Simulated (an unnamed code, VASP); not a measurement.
## One calculation of Ta2N, two programs

Contents of INCAR:

```
PREC = Accurate ; ENCUT = 520
EDIFF = 1E-7 ; ISMEAR = 0
SIGMA = 0.15 ; LREAL = False
LASPH = True ; NELM = 60
ALGO = Fast ; ISIF = 2
LWAVE = False ; LCHARG = False
GGA = PE ; NBANDS = 36
KPAR = 4
```

KPOINTS

```
regular mesh
0
Gamma
  17 17 5
```

File POSCAR:

```
Ta2N
1.0
   -3.1011400595      0.0000000000      0.0000000000
   -1.5505700297     -2.6856660722      0.0000000000
   -0.5168566766     -0.8952220241      9.7637800776
Ta N
4 2
Direct
    0.6666666667      0.5637658279      0.3087025163
    0.6666666667      0.3970991612      0.8087025163
    0.3333333333      0.3120675054      0.0637974837
    0.3333333333      0.1454008388      0.5637974837
    0.0000000000     -0.3120833333      0.9362500000
    0.0000000000     -0.1454166667      0.4362500000
```

Input for the unnamed code:

```yaml
crystal:
  lattice:
    - [-3.1011400595, 0.0, 0.0]
    - [-1.5505700297, -2.6856660722, 0.0]
    - [-0.5168566766, -0.8952220241, 9.7637800776]
  atoms:
    - { symbol: Ta, position: [0.6666666667, 0.5637658279, 0.3087025163] }
    - { symbol: Ta, position: [0.6666666667, 0.3970991612, 0.8087025163] }
    - { symbol: Ta, position: [0.3333333333, 0.3120675054, 0.0637974837] }
    - { symbol: Ta, position: [0.3333333333, 0.1454008388, 0.5637974837] }
    - { symbol: "N", position: [0.0, -0.3120833333, 0.93625] }
    - { symbol: "N", position: [0.0, -0.1454166667, 0.43625] }
basis:
  ecutwfc: 420
kpoints:
  mp_grid: { grid: [17, 17, 5] }
hamiltonian:
  xc: pbe
scf:
  occupations: { method: gaussian, width: 0.15 }
output:
  forces: true
  stress: true
  eigenvalues: true
```

Alike in both runs: task single point; functional PBE; k mesh 17 × 17 × 5; occupations gaussian, width 0.15 eV; no spin polarisation.

```csv
,VASP,unnamed code
version,VASP 6.6.1,unnamed code
potentials or method,"VASP PAW PBE potentials, release 64 (Ta_pv, N)","scalar-relativistic, plane waves, PAW"
plane-wave cutoff (eV),520,420
valence electrons in the cell,54,62
```

```tsv
	VASP	unnamed code	unnamed code less VASP
gap on the k mesh at the Fermi level (eV)	none	none	-
pressure (GPa)	24.1	23.0	-1.08
traceless stress, the component that is largest in VASP (GPa)	24.16	23.29	-0.864
rms of the force components (eV/Å)	5.841	5.619	-0.2217
```

Atom by atom the forces differ by 0.223 eV/Å (rms over components). A gap of «none» marks a metal or a gap that the smearing closes. VASP's potentials hold 54 valence electrons a cell and the unnamed code's 62, so a difference there can come from the potentials and not from the codes.

Neither program's run includes spin-orbit coupling.

Cost of the runs:

- unnamed code: 168 s of wall time on 2 threads of an Intel Xeon at 2.5 GHz (Skylake/Cascade Lake), started by `dft run input.yaml --threads 2 --pin off --max-ram 5120MiB --backend cpu --events-out ev --progress --plain --runs-dir out`.

Each run was timed once on a host shared with other jobs, which can slow it. A time includes anything else that the run computed. The unnamed code was a development build. These times show the scale of the cost.
